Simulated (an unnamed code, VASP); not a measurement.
**ScAl2: VASP beside the unnamed code**

```
Sc Al
1.0
     2.98097    0.00000    0.00000
    -1.49049    2.58160    0.00000
     0.00000    0.00000    7.30187
Sc Al
1 2
Direct
  0.00000 0.00000 0.00000
  0.33333 0.66667 0.66667
  0.66667 0.33333 0.33333
```

Alike in both runs: task relaxation of cell and atoms; functional PBE; k mesh 18 × 18 × 6; occupations gaussian, width 0.1 eV; no spin polarisation.

```csv
,VASP,unnamed code
version,VASP 6.6.1,unnamed code
potentials or method,"VASP PAW PBE potentials, release 64 (Sc_sv, Al)","scalar-relativistic, plane waves, PAW"
plane-wave cutoff (eV),600,420
valence electrons in the cell,17,17
```

|  | VASP | unnamed code | unnamed code less VASP |
| --- | --- | --- | --- |
| gap on the k mesh at the Fermi level, each at its own relaxed structure (eV) | none | none | - |
| relaxed volume (Å³/atom) | 19.29 | 19.27 | -0.013 |
| relaxed length of the cell vector where the two differ most in proportion (Å) | 3.061 | 3.059 | -0.0015 |

A gap of «none» marks a metal or a gap that the smearing closes.

Run times:

- unnamed code: 56 s of wall time on 1 thread of an Arm Neoverse V1, started by `dft run input.yaml --threads 1 --pin off --max-ram 2048MiB --backend cpu --events-out ev --progress --plain --runs-dir out`.

Each run was timed once on a host shared with other jobs, which can slow it. The unnamed code's time covers its whole relaxation, of 6 steps. The unnamed code was a development build. These times show the scale of the cost.
